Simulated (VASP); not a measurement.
# Ba in VASP: a series of runs, part 2 of 3

VASP 6.6.1. The steps go on from the part before.

**3. Electric field gradients, PBEsol (equal xy, yz and zx shear strains of +1 %)**

INCAR reads:

```
ALGO = Normal
EDIFF = 1E-8
ENCUT = 400
GGA = PS
GGA_COMPAT = False
ISIF = 2
ISMEAR = -1
LASPH = True
LCHARG = False
LEFG = True
LREAL = False
LWAVE = False
NBANDS = 11
NELM = 120
PREC = Accurate
SIGMA = 0.05
```

KPOINTS reads:

```
k-points
0
Gamma
  10 10 10
```

POSCAR reads:

```
Ba
1.0
   -2.4750000000      2.5000000000      2.5000000000
    2.5000000000     -2.4750000000      2.5000000000
    2.5000000000      2.5000000000     -2.4750000000
Ba
1
Direct
    0.0000000000      0.0000000000      0.0000000000
```

Potentials or basis: VASP PAW PBE potentials, release 64 (Ba_sv).

Launch:

```sh
cat potpaw_PBE.64/Ba_sv/POTCAR > POTCAR
mpirun -np 1 vasp_std > vasp.out
```

OUTCAR:

```text
EDIFF = 1E-8
   ENCUT = 400
   GGA = PS
   ISIF = 2
   ISMEAR = -1
   LASPH = True
   LREAL = False
   NELM = 120
   PREC = Accurate

 ion  position               nearest neighbor table
   1  0.000  0.000  0.000-

  LATTYP: Found a trigonal (rhomboedric) cell.
 ALAT       =     4.3157415354
 COS(alpha) =    -0.3288480252

  Lattice vectors:

 A1 = (  -2.4750000000,   2.5000000000,   2.5000000000)
 A2 = (   2.5000000000,  -2.4750000000,   2.5000000000)
 A3 = (   2.5000000000,   2.5000000000,  -2.4750000000)

Analysis of symmetry for initial positions (statically):
=====================================================================
 Subroutine PRICEL returns:
 Original cell was already a primitive cell.

 Routine SETGRP: Setting up the symmetry group for a
 trigonal (rhombohedral) supercell.

 Subroutine GETGRP returns: Found 12 space group operations
[... 517 lines left out ...]
  external PRESSURE =      -5.5228160 kB  Pullay stress =       0.0000000 kB

 VOLUME and BASIS-vectors are now :
 -----------------------------------------------------------------------------
  energy-cutoff  :      400.00
  volume of cell :       62.50
      direct lattice vectors                 reciprocal lattice vectors
    -2.475000000  2.500000000  2.500000000    -0.001990149  0.199014876  0.199014876
     2.500000000 -2.475000000  2.500000000     0.199014876 -0.001990149  0.199014876
     2.500000000  2.500000000 -2.475000000     0.199014876  0.199014876 -0.001990149

 POSITION                                       TOTAL-FORCE (eV/Angst)
 -----------------------------------------------------------------------------------
      0.00000      0.00000      0.00000         0.000000      0.000000     -0.000000
 -----------------------------------------------------------------------------------
    total drift:                               -0.000000     -0.000000      0.000000

  FREE ENERGIE OF THE ION-ELECTRON SYSTEM (eV)
  ---------------------------------------------------
  free  energy   TOTEN  =        -2.1459159923 eV

  energy  without entropy=       -2.1348186834  energy(sigma->0) =       -2.14036734

 Electric field gradients (V/A^2)
---------------------------------------------------------------------
 ion       V_xx      V_yy      V_zz      V_xy      V_xz      V_yz
---------------------------------------------------------------------
   1       0.000    -0.000    -0.000    -2.342    -2.342    -2.342
---------------------------------------------------------------------

 Electric field gradients after diagonalization (V/A^2)
 (convention: |V_zz| > |V_xx| > |V_yy|)
----------------------------------------------------------------------
 ion       V_xx      V_yy      V_zz     asymmetry (V_yy - V_xx)/ V_zz
----------------------------------------------------------------------
   1       2.342     2.342    -4.685       0.000
----------------------------------------------------------------------

           NMR quadrupolar parameters

 Cq : quadrupolar parameter    Cq=e*Q*V_zz/h
 eta: asymmetry parameters     (V_yy - V_xx)/ V_zz
 Q  : nuclear electric quadrupole moment in mb (millibarn)
----------------------------------------------------------------------
 ion       Cq(MHz)       eta       Q (mb)
----------------------------------------------------------------------
   1      -0.011       0.000       1.000
----------------------------------------------------------------------
```

OSZICAR:

```text
N       E                     dE             d eps       ncg     rms          rms(c)
DAV:   1     0.463211168827E+02    0.46321E+02   -0.36867E+03  2552   0.610E+02
DAV:   2     0.983827247626E-02   -0.46311E+02   -0.45165E+02  3053   0.126E+02
DAV:   3    -0.208516638947E+01   -0.20950E+01   -0.20811E+01  3206   0.270E+01
DAV:   4    -0.214502212946E+01   -0.59856E-01   -0.59735E-01  3231   0.456E+00
DAV:   5    -0.214697780425E+01   -0.19557E-02   -0.19555E-02  3483   0.660E-01    0.160E+00
DAV:   6    -0.214618112759E+01    0.79668E-03   -0.31578E-03  3146   0.514E-01    0.944E-01
DAV:   7    -0.214581410524E+01    0.36702E-03   -0.53142E-03  2994   0.689E-01    0.402E-02
DAV:   8    -0.214591219718E+01   -0.98092E-04   -0.28516E-04  4062   0.885E-02    0.195E-02
DAV:   9    -0.214591579152E+01   -0.35943E-05   -0.37815E-06  3009   0.177E-02    0.560E-03
DAV:  10    -0.214591620435E+01   -0.41283E-06   -0.18549E-06  3105   0.872E-03    0.923E-04
DAV:  11    -0.214591611063E+01    0.93716E-07   -0.25009E-07  3922   0.280E-03    0.662E-04
DAV:  12    -0.214591593024E+01    0.18039E-06   -0.22112E-08  3045   0.115E-03    0.218E-04
DAV:  13    -0.214591598742E+01   -0.57186E-07   -0.11846E-09  1702   0.288E-04    0.586E-05
DAV:  14    -0.214591599230E+01   -0.48742E-08   -0.22265E-10  1573   0.999E-05
   1 F= -.21459160E+01 E0= -.21403673E+01  d E =-.110973E-01
```

Wall time 49 s (1 thread of Intel Xeon 8481C, shared host); peak memory 0.19 GiB.

Results:

```yaml
Free_energy: -2.1459 eV
Pressure: -0.6 GPa
Band_gap_on_the_k_mesh: zero (bands 5 and 6 overlap by 0.88 eV)
Largest_electric_field_gradient_by_atom: Ba -4.7 V/Å²
```

Levels at points of the mesh, in eV from the Fermi level:
```
           k point  band 1  band 2  band 3  band 4  band 5  band 6  band 7  band 8  band 9  band 10
(0.00, 0.00, 0.00)  -28.83  -13.76  -13.75  -13.75   -2.76    1.79    1.79    1.91    3.28     3.28
(0.50, 0.00, 0.00)  -28.79  -14.23  -13.90  -13.76   -0.90    0.68    1.26    3.27    3.87     5.26
(0.50, 0.50, 0.00)  -28.78  -14.24  -13.92  -13.76   -0.89    0.69    1.33    3.21    3.79     5.33
(0.50, 0.50, 0.50)  -28.75  -14.10  -14.10  -14.07   -0.53   -0.53    4.35    4.41    4.41     4.69
```

Electric field gradients, principal values (V/Å²):
```csv
atom,least,middle,greatest (by size)
1 Ba,2.342,2.342,-4.685
```

Caveat: the cell differs from its parent crystal (equal xy, yz and zx shear strains of +1 %); without QUAD_EFG the Cq values of the log hold for a quadrupole moment of 1 mb, not for the nuclei; the PAW data sets were made with another functional, which shifts forces and pressure a little; spin-orbit coupling is left out, which moves the levels of the heavy elements.

**4. Electric field gradients, PBEsol (equal xx and yy strain of +2 %)**

INCAR reads:

```
SYSTEM = Ba
  ALGO = Normal
  EDIFF = 1E-8
  ENCUT = 400
  GGA = PS
  GGA_COMPAT = .False.
  ISIF = 2
  ISMEAR = -1
  LASPH = .True.
  LCHARG = .False.
  LEFG = .True.
  LREAL = .False.
  LWAVE = .False.
  NBANDS = 11
  NELM = 120
  PREC = Accurate
  SIGMA = 0.05
```

KPOINTS reads:

```
k-points
0
Gamma
  10 10 10
  0 0 0
```

POSCAR reads:

```
Ba
1.0
   -2.5500000000      2.5500000000      2.5000000000
    2.5500000000     -2.5500000000      2.5000000000
    2.5500000000      2.5500000000     -2.5000000000
Ba
1
Direct
    0.0000000000      0.0000000000      0.0000000000
```

Potentials or basis: VASP PAW PBE potentials, release 64 (Ba_sv).

Launch:

```sh
cat potpaw_PBE.64/Ba_sv/POTCAR > POTCAR
mpirun -np 1 vasp_std > vasp.out
```

OUTCAR:

```text
SYSTEM = Ba
   EDIFF = 1E-8
   ENCUT = 400
   GGA = PS
   ISIF = 2
   ISMEAR = -1
   LASPH = .True.
   LREAL = .False.
   NELM = 120
   PREC = Accurate

 ion  position               nearest neighbor table
   1  0.000  0.000  0.000-

  LATTYP: Found a body centered tetragonal cell.
 ALAT       =     5.1000000000
 C/A-ratio  =     0.9803921569

  Lattice vectors:

 A1 = (  -2.5500000000,   2.5500000000,   2.5000000000)
 A2 = (   2.5500000000,  -2.5500000000,   2.5000000000)
 A3 = (   2.5500000000,   2.5500000000,  -2.5000000000)

Analysis of symmetry for initial positions (statically):
=====================================================================
 Subroutine PRICEL returns:
 Original cell was already a primitive cell.

 Routine SETGRP: Setting up the symmetry group for a
 body centered tetragonal supercell.

 Subroutine GETGRP returns: Found 16 space group operations
 (whereof 16 operations were pure point group operations)
[... 518 lines left out ...]

 VOLUME and BASIS-vectors are now :
 -----------------------------------------------------------------------------
  energy-cutoff  :      400.00
  volume of cell :       65.02
      direct lattice vectors                 reciprocal lattice vectors
    -2.550000000  2.550000000  2.500000000     0.000000000  0.196078431  0.200000000
     2.550000000 -2.550000000  2.500000000     0.196078431  0.000000000  0.200000000
     2.550000000  2.550000000 -2.500000000     0.196078431  0.196078431  0.000000000

 POSITION                                       TOTAL-FORCE (eV/Angst)
 -----------------------------------------------------------------------------------
      0.00000      0.00000      0.00000        -0.000000     -0.000000      0.000000
 -----------------------------------------------------------------------------------
    total drift:                               -0.000000     -0.000000      0.000000

  FREE ENERGIE OF THE ION-ELECTRON SYSTEM (eV)
  ---------------------------------------------------
  free  energy   TOTEN  =        -2.1353166031 eV

  energy  without entropy=       -2.1242905825  energy(sigma->0) =       -2.12980359

 Electric field gradients (V/A^2)
---------------------------------------------------------------------
 ion       V_xx      V_yy      V_zz      V_xy      V_xz      V_yz
---------------------------------------------------------------------
   1       0.034     0.034    -0.068     0.000     0.000     0.000
---------------------------------------------------------------------

 Electric field gradients after diagonalization (V/A^2)
 (convention: |V_zz| > |V_xx| > |V_yy|)
----------------------------------------------------------------------
 ion       V_xx      V_yy      V_zz     asymmetry (V_yy - V_xx)/ V_zz
----------------------------------------------------------------------
   1       0.034     0.034    -0.068       0.007
----------------------------------------------------------------------

           NMR quadrupolar parameters

 Cq : quadrupolar parameter    Cq=e*Q*V_zz/h
 eta: asymmetry parameters     (V_yy - V_xx)/ V_zz
 Q  : nuclear electric quadrupole moment in mb (millibarn)
----------------------------------------------------------------------
 ion       Cq(MHz)       eta       Q (mb)
----------------------------------------------------------------------
   1      -0.000       0.007       1.000
----------------------------------------------------------------------
```

Run time: 44 s. Hardware: 1 thread of Intel Xeon 8481C, shared host; peak memory 0.2 GiB.

What came out:

```
Free energy                             : -2.1353 eV
Pressure                                : -0.8 GPa
Band gap on the k mesh                  : zero (bands 5 and 6 overlap by 0.81 eV)
Largest electric field gradient by atom : Ba -0.07 V/Å²
```

Levels at points of the mesh, in eV from the Fermi level:
| k point | band 2 | band 3 | band 4 | band 5 | band 6 | band 7 | band 8 | band 9 |
| --- | --- | --- | --- | --- | --- | --- | --- | --- |
| (0.00, 0.00, 0.00) | -13.85 | -13.85 | -13.85 | -2.74 | 1.71 | 1.83 | 1.83 | 3.09 |
| (0.50, 0.00, 0.00) | -14.27 | -13.99 | -13.86 | -0.87 | 0.65 | 1.20 | 3.16 | 3.74 |
| (0.50, 0.50, 0.00) | -14.27 | -13.98 | -13.85 | -0.89 | 0.77 | 1.13 | 3.01 | 3.64 |
| (0.50, 0.50, 0.50) | -14.15 | -14.15 | -14.13 | -0.50 | -0.47 | 4.12 | 4.12 | 4.34 |

Caveat: the cell differs from its parent crystal (equal xx and yy strain of +2 %); without QUAD_EFG the Cq values of the log hold for a quadrupole moment of 1 mb, not for the nuclei; the PAW data sets were made with another functional, which shifts forces and pressure a little; spin-orbit coupling is left out, which moves the levels of the heavy elements.

[end of part 2 of 3]
